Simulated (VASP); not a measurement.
# Ti: single point with PBEsol+D4

Crystal: Ti.

```
Ti
1.0
     0.00000    2.03000    2.03000
     2.03000    0.00000    2.03000
     2.03000    2.03000    0.00000
Ti
1
Direct
  0.00000 0.00000 0.00000
```

This isn't the form of Ti at room conditions, which is hcp.

```
Program                : VASP 6.6.1
Task                   : single point
Functional             : PBEsol
Dispersion             : D4
Potentials or basis    : VASP PAW PBE potentials, release 64 (Ti_sv)
Cutoff                 : 500 eV
k mesh                 : 15 × 15 × 15
Occupations            : fermi-dirac, width 0.1 eV
Spin                   : no spin polarisation
Dipole correction      : no
Further INCAR settings : ALGO = Normal; EDIFF = 1e-06; NBANDS = 12
```

The pressure is -1.5 GPa. The band gap on the k mesh is zero (bands 6 and 7 overlap by 1.18 eV) and the dispersion energy per atom is -0.122 eV.

Levels at points of the mesh, in eV from the Fermi level:
```csv
k point,band 3,band 4,band 5,band 6,band 7,band 8,band 9,band 10
"(0.00, 0.00, 0.00)",-32.32,-32.32,-6.19,0.90,0.90,0.90,2.61,2.61
```

It took 13 s on 1 thread of Intel Xeon 8481C (shared host), peak memory 0.15 GiB.

Caveat: the PAW data sets were made with another functional, which shifts forces and pressure a little.
